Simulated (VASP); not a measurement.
# Na in VASP: single point with PBE

Aim: the single point of Na with PBE.

All numbers are computed with VASP 6.6.1; they aren't measurements. Logs are shortened: lines on timing, memory, paths and dates and some standing lists are left out, and cuts for length are marked.

## 1. The cell of the first run

The cell holds a sublattice, 1 atom: a = 8.125 Å, b = 8.125 Å, c = 8.125 Å, α = 60.00°, β = 60.00°, γ = 60.00°.

## 2. Single point, PBE

INCAR

```
SYSTEM = Na
PREC = Accurate
ENCUT = 400
EDIFF = 1E-6
ISMEAR = 0
SIGMA = 0.1
LREAL = .False.
LASPH = .True.
NELM = 120
ALGO = Normal
ISIF = 2
LWAVE = .False.
LCHARG = .False.
GGA = PE
NBANDS = 10
GGA_COMPAT = .False.
```

KPOINTS

```
regular mesh
0
Gamma
  4 4 4
  0 0 0
```

POSCAR

```
Na
1.0
    0.0000000000      5.7454600000      5.7454600000
    5.7454600000      0.0000000000      5.7454600000
    5.7454600000      5.7454600000      0.0000000000
Na
1
Direct
    0.5000000000      0.5000000000      0.5000000000
```

Potentials or basis: VASP PAW PBE potentials, release 64 (Na_pv).

Started as:

```bash
cat potpaw_PBE.64/Na_pv/POTCAR > POTCAR
mpirun -np 1 vasp_std > vasp.out
```

OUTCAR:

```text
SYSTEM = Na
   PREC = Accurate
   ENCUT = 400
   EDIFF = 1E-6
   ISMEAR = 0
   LREAL = .False.
   LASPH = .True.
   NELM = 120
   ISIF = 2
   GGA = PE

 ion  position               nearest neighbor table
   1  0.500  0.500  0.500-

  LATTYP: Found a face centered cubic cell.
 ALAT       =    11.4909200000

  Lattice vectors:

 A1 = (   0.0000000000,   5.7454600000,   5.7454600000)
 A2 = (   5.7454600000,   0.0000000000,   5.7454600000)
 A3 = (   5.7454600000,   5.7454600000,   0.0000000000)

Analysis of symmetry for initial positions (statically):
=====================================================================
 Subroutine PRICEL returns:
 Original cell was already a primitive cell.

 Routine SETGRP: Setting up the symmetry group for a
 face centered cubic supercell.

 Subroutine GETGRP returns: Found 48 space group operations
 (whereof 48 operations were pure point group operations)
 out of a pool of 48 trial point group operations.

The static configuration has the point symmetry O_h .

Analysis of symmetry for dynamics (positions and initial velocities):
=====================================================================
 Subroutine PRICEL returns:
 Original cell was already a primitive cell.

 Routine SETGRP: Setting up the symmetry group for a
 face centered cubic supercell.

 Subroutine GETGRP returns: Found 48 space group operations
 (whereof 48 operations were pure point group operations)
 out of a pool of 48 trial point group operations.

The dynamic configuration has the point symmetry O_h .

 Subroutine INISYM returns: Found 48 space group operations
 (whereof 48 operations are pure point group operations),
 and found     1 'primitive' translations

----------------------------------------------------------------------------------------

                                     Primitive cell

  volume of cell :     379.3188

  direct lattice vectors                    reciprocal lattice vectors
     0.000000000  5.745460000  5.745460000    -0.087025234  0.087025234  0.087025234
     5.745460000  0.000000000  5.745460000     0.087025234 -0.087025234  0.087025234
     5.745460000  5.745460000  0.000000000     0.087025234  0.087025234 -0.087025234

  length of vectors
     8.125307454  8.125307454  8.125307454     0.150732127  0.150732127  0.150732127

  position of ions in fractional coordinates (direct lattice)
     0.500000000  0.500000000  0.500000000

  ion indices of the primitive-cell ions
   primitive index   ion index
                 1           1

----------------------------------------------------------------------------------------

 KPOINTS: regular mesh

Automatic generation of k-mesh.
 Grid dimensions read from file:
 generate k-points for:    4    4    4

 Generating k-lattice:

  Cartesian coordinates                     Fractional coordinates (reciprocal lattice)
    -0.021756308  0.021756308  0.021756308     0.250000000  0.000000000  0.000000000
     0.021756308 -0.021756308  0.021756308     0.000000000  0.250000000  0.000000000
     0.021756308  0.021756308 -0.021756308     0.000000000  0.000000000  0.250000000

  Length of vectors
     0.037683032  0.037683032  0.037683032

  Shift w.r.t. Gamma in fractional coordinates (k-lattice)
     0.000000000  0.000000000  0.000000000

 Subroutine IBZKPT returns following result:
 ===========================================

 Found      8 irreducible k-points:

 Following reciprocal coordinates:
            Coordinates               Weight
  0.000000  0.000000  0.000000      1.000000
  0.250000  0.000000  0.000000      8.000000
  0.500000  0.000000  0.000000      4.000000
  0.250000  0.250000  0.000000      6.000000
  0.500000  0.250000  0.000000     24.000000
 -0.250000  0.250000  0.000000     12.000000
  0.500000  0.500000  0.000000      3.000000
 -0.250000  0.500000  0.250000      6.000000
   k-points           NKPTS =      8   k-points in BZ     NKDIM =      8   number of bands    NBANDS=     10
   number of dos      NEDOS =    301   number of ions     NIONS =      1
   total plane-waves  NPLWV = 157464
   dimension x,y,z NGX =    54 NGY =   54 NGZ =   54
   dimension x,y,z NGXF=   108 NGYF=  108 NGZF=  108
   ions per type =               1
   NGX,Y,Z   is equivalent  to a cutoff of  11.05, 11.05, 11.05 a.u.
   NGXF,Y,Z  is equivalent  to a cutoff of  22.10, 22.10, 22.10 a.u.
 SYSTEM =  Na
   PREC   = accura    normal or accurate (medium, high low for compatibility)
   ISTART =      0    job   : 0-new  1-cont  2-samecut
   ICHARG =      2    charge: 1-file 2-atom 10-const
   ISPIN  =      1    spin polarized calculation?
   LNONCOLLINEAR =      F non collinear calculations
   LSORBIT =      F    spin-orbit coupling
   LASPH  =      T    aspherical Exc in radial PAW
   ENCUT  =  400.0 eV  29.40 Ry    5.42 a.u.  13.25 13.25 13.25*2*pi/ulx,y,z
   NELM   =    120;   NELMIN=  2; NELMDL= -5     # of ELM steps
   EDIFF  = 0.1E-05   stopping-criterion for ELM
   LREAL  =      F    real-space projection
   EDIFFG = 0.1E-04   stopping-criterion for IOM
   NSW    =      0    number of steps for IOM
   IBRION =     -1    ionic relax: 0-MD 1-quasi-New 2-CG
   NFREE  =      0    steps in history (QN), initial steepest desc. (CG)
   ISIF   =      2    stress and relaxation
   ISYM   =      2    0-nonsym 1-usesym 2-fastsym
   POTIM  = 0.5000    time-step for ionic-motion
   TEBEG  =    0.0;   TEEND  =   0.0 temperature during run
   PSTRESS=    0.0 pullay stress
   NELECT =       7.0000    total number of electrons
   NUPDOWN=      -1.0000    fix difference up-down
   EMIN   =  10.00;   EMAX   =-10.00  energy-range for DOS
   EFERMI =   0.00;   METHOD = LEGACY
   ISMEAR =     0;   SIGMA  =   0.10  broadening in eV -4-tet -1-fermi 0-gaus
   EFERMI_NEDOS =   21; number of points for ismear=-14 and -15
   IALGO  =     38    algorithm
   IMIX   =      4    mixing-type and parameters
     AMIX     =   0.40;   BMIX     =  1.00
     AMIX_MAG =   1.60;   BMIX_MAG =  1.00
  volume/ion in A,a.u.               =     379.32      2559.77
  Fermi-wavevector in a.u.,A,eV,Ry     =   0.432619  0.817532  2.546461  0.187160
  Thomas-Fermi vector in A             =   1.402513
   LORBIT       =      0    0 simple, 1 ext, 2 COOP (PROOUT), +10 PAW based schemes
   GGA     = PE    functional components
   LHFCALC =     F    Hartree Fock is set to
   AEXX    =    0.0000 exact exchange contribution
   IVDW    =     0    specifies the selected vdW correction
   LEPSILON=     F    determine dielectric tensor
   LRPA    =     F    only Hartree local field effects (RPA)
 non-spin polarized calculation
 Gauss-broadening in eV      SIGMA  =   0.10
  energy-cutoff  :      400.00
  volume of cell :      379.32
 maximum number of plane-waves:      6934
 NGX is ok and might be reduce to    54
   NGX = 27   NGY = 27   NGZ = 27

 number of electron       7.0000008 magnetization

 Free energy of the ion-electron system (eV)
  ---------------------------------------------------
  ext. energy  EPLUGINS =         0.00000000
  ---------------------------------------------------
  free energy    TOTEN  =        -0.11362015 eV

  energy without entropy =       -0.07765637  energy(sigma->0) =       -0.09563826

 E-fermi :  -2.3262     XC(G=0):  -2.2344

 val. band max:       -2.3319998931   @ k =   0.5000   0.0000   0.0000
 cond. band min:      -2.2874667198   @ k =   0.5000   0.2500   0.0000
 fundamental gap:      0.0445331732
 Fermi energy:        -2.3261603041

 k-point     1 :       0.0000    0.0000    0.0000
  band No.  band energies     occupation
      1     -28.3566      2.00000
      2     -28.3566      2.00000
      3     -28.3566      2.00000
      4      -2.6282      1.99998
      5       0.4265      0.00000
      6       0.4265      0.00000
      7       0.4265      0.00000
      8       0.6700      0.00000
      9       1.6775      0.00000
     10       1.6775      0.00000

 k-point     2 :       0.2500    0.0000    0.0000
  band No.  band energies     occupation
      1     -28.3566      2.00000
      2     -28.3566      2.00000
      3     -28.3566      2.00000
      4      -2.5029      1.98755
      5      -0.4291      0.00000
      6       0.3320      0.00000
      7       0.3320      0.00000
      8       0.9535      0.00000
      9       1.7386      0.00000
     10       1.7386      0.00000

 k-point     3 :       0.5000    0.0000    0.0000
  band No.  band energies     occupation
      1     -28.3567      2.00000
      2     -28.3567      2.00000
      3     -28.3567      2.00000
      4      -2.3320      1.06582
      5      -0.9231      0.00000
      6       0.2631      0.00000
      7       0.2631      0.00000
      8       0.8207      0.00000
      9       1.5405      0.00000
     10       1.5405      0.00000

 k-point     4 :       0.2500    0.2500    0.0000
  band No.  band energies     occupation
      1     -28.3567      2.00000
      2     -28.3567      2.00000
      3     -28.3566      2.00000
      4      -2.4609      1.94335
      5      -0.3658      0.00000
      6       0.1143      0.00000
      7       0.1143      0.00000
      8       1.0596      0.00000
      9       1.0790      0.00000
     10       1.9609      0.00000

 k-point     5 :       0.5000    0.2500    0.0000
  band No.  band energies     occupation
      1     -28.3566      2.00000
      2     -28.3566      2.00000
      3     -28.3566      2.00000
      4      -2.2875      0.58423
      5      -0.7414      0.00000
      6      -0.2758      0.00000
      7       0.0555      0.00000
      8       0.8755      0.00000
      9       1.5225      0.00000
     10       1.9542      0.00000

 k-point     6 :      -0.2500    0.2500    0.0000
  band No.  band energies     occupation
      1     -28.3566      2.00000
      2     -28.3566      2.00000
      3     -28.3566      2.00000
      4      -2.3466      1.22799
      5      -0.6461      0.00000
      6      -0.3147      0.00000
      7       0.2406      0.00000
      8       1.1441      0.00000
      9       1.7436      0.00000
     10       1.7647      0.00000

 k-point     7 :       0.5000    0.5000    0.0000
  band No.  band energies     occupation
      1     -28.3567      2.00000
      2     -28.3567      2.00000
      3     -28.3567      2.00000
      4      -2.2309      0.17790
      5      -0.7970      0.00000
      6      -0.0871      0.00000
      7      -0.0871      0.00000
      8       0.5448      0.00000
      9       0.7867      0.00000
     10       3.0321      0.00000

 k-point     8 :      -0.2500    0.5000    0.2500
  band No.  band energies     occupation
      1     -28.3566      2.00000
      2     -28.3566      2.00000
      3     -28.3566      2.00000
      4      -2.2237      0.14751
      5      -0.5517      0.00000
      6      -0.5517      0.00000
      7      -0.3047      0.00000
      8       1.2867      0.00000
      9       1.7397      0.00000
     10       1.7397      0.00000

------------------------ aborting loop because EDIFF is reached ----------------------------------------

  FORCE on cell =-STRESS in cart. coord.  units (eV):
  Direction    XX          YY          ZZ          XY          YZ          ZX
  --------------------------------------------------------------------------------------
  -------------------------------------------------------------------------------------
  Total       -0.2055406     -0.2055406     -0.2055406      0.0000000      0.0000000     -0.0000000
  in kB       -0.8681681     -0.8681681     -0.8681681      0.0000000      0.0000000     -0.0000000
  external PRESSURE =      -0.8681681 kB  Pullay stress =       0.0000000 kB

 VOLUME and BASIS-vectors are now :
 -----------------------------------------------------------------------------
  energy-cutoff  :      400.00
  volume of cell :      379.32
      direct lattice vectors                 reciprocal lattice vectors
     0.000000000  5.745460000  5.745460000    -0.087025234  0.087025234  0.087025234
     5.745460000  0.000000000  5.745460000     0.087025234 -0.087025234  0.087025234
     5.745460000  5.745460000  0.000000000     0.087025234  0.087025234 -0.087025234

 POSITION                                       TOTAL-FORCE (eV/Angst)
 -----------------------------------------------------------------------------------
      5.74546      5.74546      5.74546         0.000000     -0.000000     -0.000000
 -----------------------------------------------------------------------------------
    total drift:                                0.000000      0.000000      0.000000

  FREE ENERGIE OF THE ION-ELECTRON SYSTEM (eV)
  ---------------------------------------------------
  free  energy   TOTEN  =        -0.1136201455 eV

  energy  without entropy=       -0.0776563699  energy(sigma->0) =       -0.09563826
```

Run time: 34 s. Hardware: 1 thread of Intel Xeon 8259CL, shared host; peak memory 0.38 GiB.

What came out:

```yaml
Free_energy: -0.1136 eV
Pressure: -0.1 GPa
Band_gap_on_the_k_mesh: zero (an odd number of electrons rules out a gap without spin polarisation)
```
